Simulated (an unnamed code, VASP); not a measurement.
**Sr in VASP and in the unnamed code**

Contents of INCAR:

```
SYSTEM = Sr
ALGO     = Normal         ! electronic algorithm
EDIFF    = 1E-6           ! SCF threshold, eV
ENCUT    = 520            ! plane-wave cutoff, eV
GGA      = PS             ! functional
ISIF     = 2              ! what is computed and relaxed
ISMEAR   = 0              ! smearing method
LASPH    = .True.         ! aspherical terms in the spheres
LCHARG   = .True.         ! write CHGCAR
LELF     = .True.         ! ELF
LREAL    = .False.        ! projectors in reciprocal space
LVHAR    = .True.       
LWAVE    = .False.        ! write WAVECAR
NBANDS   = 22             ! bands
NELM     = 80             ! most SCF steps
PREC     = Accurate       ! precision mode
SIGMA    = 0.1            ! smearing width, eV
```

KPOINTS

```
k-points
0
Gamma
  5 5 8
  0 0 0
```

POSCAR

```
Sr
1.0
    7.0659520000      0.0000000000      0.0000000000
   -3.5329760000      6.1192940000      0.0000000000
    0.0000000000      0.0000000000      3.8166330000
Sr
3
Direct
    0.0000000000      0.6657830000      0.0000000000
    0.3342170000      0.3342170000      0.0000000000
    0.6657830000      0.0000000000      0.0000000000
```

Input for the unnamed code:

```yaml
crystal:
  lattice:
    - [7.065952, 0.0, 0.0]
    - [-3.532976, 6.119294, 0.0]
    - [0.0, 0.0, 3.816633]
  atoms:
    - { symbol: Sr, position: [0.0, 0.665783, 0.0] }
    - { symbol: Sr, position: [0.334217, 0.334217, 0.0] }
    - { symbol: Sr, position: [0.665783, 0.0, 0.0] }
basis:
  ecutwfc: 510.0
kpoints:
  mp_grid:
    grid: [5, 5, 8]
hamiltonian:
  xc: pbesol
  pseudopotentials:
    kind: paw
scf:
  occupations:
    method: gaussian
    width: 0.1
output:
  forces: true
```

Alike in both runs: task single point; functional PBEsol; k mesh 5 × 5 × 8; occupations gaussian, width 0.1 eV; no spin polarisation.

```csv
,VASP,unnamed code
version,VASP 6.6.1,unnamed code
potentials or method,"VASP PAW PBE potentials, release 64 (Sr_sv), cutoff 520 eV","plane waves, PAW"
valence electrons in the cell,30,30
```

|  | VASP | unnamed code | unnamed code less VASP |
| --- | --- | --- | --- |
| rms of the force components (eV/Å) | 0.008 | 0.008 | -0.0001 |

VASP's potentials were made for PBE, not for PBEsol. Atom by atom the forces differ by 0.000 eV/Å (rms over components).
